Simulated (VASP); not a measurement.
# Ge: relaxation of cell and atoms with PBE

Crystal: Ge.

```
CELL_PARAMETERS angstrom
-2.40000 2.40000 2.40000
2.40000 -2.40000 2.40000
2.40000 2.40000 -2.40000
ATOMIC_POSITIONS crystal
Ge 0.50000 0.00000 0.50000
Ge 0.50000 0.50000 0.00000
Ge 0.00000 0.50000 0.50000
```

The cell was generated, and may not be a known phase.

```yaml
Program: VASP 6.6.1
Task: relaxation of cell and atoms
Functional: PBE
Potentials_or_basis: VASP PAW PBE potentials, release 64 (Ge_d)
Cutoff: 500 eV
k_mesh: 6 × 6 × 6
Occupations: gaussian, width 0.1 eV
Spin: no spin polarisation
Dipole_correction: no
Further_INCAR_settings: ALGO = Normal; EDIFF = 1e-07; IBRION = 2; EDIFFG = -0.04; NSW = 90; ISIF = 3
```

```json
{
 "Relaxed volume": "23.54 Å³/atom",
 "Relaxed cell": "a = 4.510 Å, b = 4.510 Å, c = 4.510 Å, α = 109.47°, β = 109.47°, γ = 109.47°",
 "Space group after relaxing (to 0.1 Å)": "Im-3m (No. 229)",
 "Energy gained by relaxing": "291.4 meV/atom",
 "Ionic steps": "3",
 "Pressure after relaxing": "0.2 GPa",
 "Band gap on the k mesh": "zero (bands 21 and 22 overlap by 1.42 eV)"
}
```

Step by step:
```csv
step,energy change (eV),largest force (eV/Å),pressure (GPa),volume (Å³)
1,0.0000,0.0000,22.60,55.30
2,-0.7571,0.0000,-4.26,78.82
3,-0.8743,0.0000,0.20,70.61
```

Final structure:
```
Ge
1.0
    -2.60373    2.60373    2.60373
     2.60373   -2.60373    2.60373
     2.60373    2.60373   -2.60373
Ge
3
Cartesian
  0.0000 2.6037 0.0000
  0.0000 0.0000 2.6037
  2.6037 0.0000 0.0000
```

Levels at points of the mesh, in eV from the Fermi level:
```
           k point  band 19  band 20  band 21  band 22  band 23  band 24
(0.00, 0.00, 0.00)    -2.73    -2.73    -2.73     0.92     0.92     0.92
(0.50, 0.00, 0.00)    -3.48    -1.60    -0.45     0.73     2.18     2.79
(0.50, 0.50, 0.50)    -4.88    -4.88    -3.94     2.85     2.85     2.85
```

It took 42 s on 1 thread of Intel(R) Xeon(R) Platinum 8375C CPU @ 2.90GHz (Ice Lake) (shared host), peak memory 0.17 GiB.

Caveat: the volume moved by over 15 % at a fixed basis, so the end points are rough.
